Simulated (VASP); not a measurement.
Write the native input for VASP 6.6.1 that does the following.

- Task: single point
- Functional: r2SCAN
- Potentials or basis: VASP PAW PBE potentials, release 64 (Hf_pv, O)
- Cutoff: 660 eV
- k mesh: 4 × 4 × 4
- Occupations: gaussian, width 0.01 eV
- Spin: no spin polarisation
- Dipole correction: no
- Further INCAR settings: ALGO = Normal; EDIFF = 1e-06; NBANDS = 18

The system is HfO2.

```
CELL_PARAMETERS angstrom
0.00000 2.52918 2.52918
2.52918 0.00000 2.52918
2.52918 2.52918 0.00000
ATOMIC_POSITIONS crystal
Hf 0.00000 0.00000 0.00000
O 0.25000 0.25000 0.25000
O 0.75000 0.75000 0.75000
```

The input as run:

POSCAR

```
HfO2
1.0
    0.0000000000      2.5291823190      2.5291823190
    2.5291823190      0.0000000000      2.5291823190
    2.5291823190      2.5291823190      0.0000000000
Hf O
1 2
Direct
    0.0000000000      0.0000000000      0.0000000000
    0.2500000000      0.2500000000      0.2500000000
    0.7500000000      0.7500000000      0.7500000000
```

INCAR.step1

```
PREC = Accurate ; ENCUT = 660
ISMEAR = 0 ; SIGMA = 0.01
LREAL = False ; LASPH = True
NELM = 120 ; NBANDS = 18
GGA = PE ; ALGO = Normal
EDIFF = 1E-5 ; LWAVE = True
LCHARG = False ; GGA_COMPAT = False
```

INCAR.step2

```
PREC = Accurate ; ENCUT = 660
EDIFF = 1E-6 ; ISMEAR = 0
SIGMA = 0.01 ; LREAL = False
LASPH = True ; NELM = 120
ALGO = Normal ; ISIF = 2
LWAVE = False ; LCHARG = False
METAGGA = R2SCAN ; LMIXTAU = True
NBANDS = 18 ; ISTART = 1
GGA_COMPAT = False
```

KPOINTS

```
regular mesh
0
Gamma
  4 4 4
```

Potentials or basis: VASP PAW PBE potentials, release 64 (Hf_pv, O).

Command:

```sh
$ cat potpaw_PBE.64/Hf_pv/POTCAR potpaw_PBE.64/O/POTCAR > POTCAR
$ cp INCAR.step1 INCAR
$ mpirun -np 1 vasp_std > vasp.out
$ cp INCAR.step2 INCAR
$ mpirun -np 1 vasp_std > vasp.out
```

Results of the run:

```
Pressure               : -4.3 GPa
Band gap on the k mesh : 4.32 eV, direct
```

Caveat: the k points lie up to 0.54 Å⁻¹ apart; the PAW data sets were made with another functional, which shifts forces and pressure a little; spin-orbit coupling is left out, which moves the levels of the heavy elements.

It took 22 s on 1 thread of Intel(R) Xeon(R) 6975P-C (Granite Rapids), on a shared host, peak memory 0.17 GiB.
